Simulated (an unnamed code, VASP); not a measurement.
Two plane-wave programs on Li

Contents of INCAR:

```
  ALGO = Fast
  EDIFF = 1E-6
  ENCUT = 520
  GGA = PS
  ISIF = 2
  ISMEAR = 0
  LASPH = T
  LCHARG = F
  LREAL = F
  LWAVE = F
  NBANDS = 12
  NELM = 80
  PREC = Accurate
  SIGMA = 0.1
```

The input KPOINTS:

```
k-points
0
Gamma
  15 15 15
```

Contents of POSCAR:

```
Li
1.0
    1.5707484822      0.9068720590      7.2321051980
   -1.5707484822      0.9068720590      7.2321051980
    0.0000000000     -1.8137441181      7.2321051980
Li
3
Direct
    0.0000000000      0.0000000000      0.0000000000
    0.2273799704      0.2273799704      0.2273799704
    0.7726200296      0.7726200296      0.7726200296
```

Input for the unnamed code:

```yaml
crystal:
  lattice:
    - [1.5707484822, 0.906872059, 7.232105198]
    - [-1.5707484822, 0.906872059, 7.232105198]
    - [0.0, -1.8137441181, 7.232105198]
  atoms:
    - { symbol: Li, position: [0.0, 0.0, 0.0] }
    - { symbol: Li, position: [0.2273799704, 0.2273799704, 0.2273799704] }
    - { symbol: Li, position: [0.7726200296, 0.7726200296, 0.7726200296] }
basis:
  ecutwfc: 420
kpoints:
  mp_grid: { grid: [15, 15, 15] }
hamiltonian:
  xc: pbesol
scf:
  occupations: { method: gaussian, width: 0.1 }
output:
  forces: true
  stress: true
  eigenvalues: true
```

Alike in both runs: task single point; functional PBEsol; k mesh 15 × 15 × 15; occupations gaussian, width 0.1 eV; no spin polarisation.

|  | VASP | unnamed code |
| --- | --- | --- |
| version | VASP 6.6.1 | unnamed code |
| potentials or method | VASP PAW PBE potentials, release 64 (Li_sv) | scalar-relativistic, plane waves, PAW |
| plane-wave cutoff (eV) | 520 | 420 |
| valence electrons in the cell | 9 | 9 |

|  | VASP | unnamed code | unnamed code less VASP |
| --- | --- | --- | --- |
| gap on the k mesh at the Fermi level (eV) | none | none | - |
| rms of the force components (eV/Å) | 0.100 | 0.100 | -0.0007 |

VASP's potentials were made for PBE, not for PBEsol. Atom by atom the forces differ by 0.001 eV/Å (rms over components). A gap of «none» marks a metal or a gap that the smearing closes.

Noted on VASP's run: the cutoff is under 1.25 times that of the potentials, so the pressure is a little rough.

Run times:

- unnamed code: 18 s of wall time on 1 thread (processor not recorded), started by `dft run input.yaml --threads 1 --pin off --max-ram 1331MiB --backend cpu --events-out ev --progress --plain --runs-dir out`.

Each time is that of a single run on a host shared with other jobs, which can slow it. A time includes anything else that the run computed. The unnamed code was a development build.
